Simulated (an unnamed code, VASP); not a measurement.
**Two plane-wave programs on Y2Be2Pb**

```
CELL_PARAMETERS angstrom
1.38916 -3.46043 0.33809
-5.21792 -4.05613 0.52014
0.25182 1.22288 -9.16881
ATOMIC_POSITIONS crystal
Y 0.89313 0.69749 0.23026
Y 0.65977 0.24172 0.31341
Y 0.60686 0.80246 0.76974
Y 0.84015 0.25830 0.68657
Be 0.53564 0.64985 0.47034
Be 0.12887 0.50669 0.51382
Be 0.96441 0.85027 0.52969
Be 0.37117 0.99345 0.48619
Pb 0.37859 0.46007 0.96390
Pb 0.12140 0.03970 0.03608
```

Change from the starting cell: cell x2, atoms moved at random (sigma 0.1 Å) and cell strained at random (1.5 %), then relaxed without symmetry.

Alike in both runs: functional PBE; k mesh 6 × 4 × 2; occupations gaussian, width 0.2 eV; no spin polarisation.

The unnamed code relaxed the structure, and its values are those at the end. VASP's run is a single point on that final structure, the one shown.

|  | VASP | unnamed code |
| --- | --- | --- |
| version | VASP 6.6.1 | unnamed code |
| potentials or method | VASP PAW PBE potentials, release 64 (Y_sv, Be, Pb_d) | scalar-relativistic, plane waves, PAW |
| plane-wave cutoff (eV) | 520 | 420 |
| valence electrons in the cell | 80 | 80 |

VASP gave:

- gap on the k mesh at the Fermi level (eV): none
- pressure (GPa): -0.1
- rms of the force components (eV/Å): 0.006

Question: What did the unnamed code give for the same quantities?

Answer: gap on the k mesh at the Fermi level (eV): none; pressure (GPa): 0.0; rms of the force components (eV/Å): 0.006.

A gap of «none» marks a metal or a gap that the smearing closes.

Spin-orbit coupling is off throughout.

Run times:

- unnamed code: 254 s of wall time on 1 thread of an Intel Xeon 6975P-C (Granite Rapids), started by `dft run input.yaml --threads 1 --pin off --max-ram 2560MiB --backend cpu --events-out ev --progress --plain --runs-dir out`.

Each time is that of a single run on a host shared with other jobs, which can slow it. The unnamed code's time covers its whole relaxation, of 19 steps. The unnamed code was a development build.
